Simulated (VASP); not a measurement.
Runs of VASP 6.6.1 on Os. The structure is that of space group P6_3/mmc (No. 194), or close to it. The cells are those of the table. 

```tsv
cell	gap on the mesh (eV)	pressure (GPa)
a = 2.713, b = 2.713, c = 4.293 Å, angles 90.0, 90.0, 120.0°, 2 atoms	none	1.3
a = 2.676, b = 2.676, c = 4.240 Å, angles 90.0, 90.0, 120.0°, 2 atoms	none	21.8
a = 2.694, b = 2.694, c = 4.266 Å, angles 90.0, 90.0, 120.0°, 2 atoms	none	11.5
a = 2.703, b = 2.703, c = 4.279 Å, angles 90.0, 90.0, 120.0°, 2 atoms	none	(a)
```

Alike in all rows: task single point; level LDA; potentials or basis VASP PAW LDA potentials, release 64 (Os); no spin polarisation; k mesh 9 × 9 × 5; cutoff (eV) 600; smearing fermi-dirac 0.05 eV.

Estimate the missing entries.

(a) 6.4.

Caveats: spin-orbit coupling is left out, which moves the levels of the heavy elements; the cell stands under pressure (at least some runs).

A k mesh can miss the band edges, and the runs leave out spin-orbit coupling on Os.

A gap of «none» marks levels without a gap at the run's occupations.

Timing: 4 timed runs behind this (LDA single point; inputs of 2 atoms) took 18 to 19 s of wall time each, on one MPI rank of Intel Xeon 8259CL. Launch command: `mpirun -np 1 vasp_std > vasp.out`. The hosts were shared, so the times are rough.
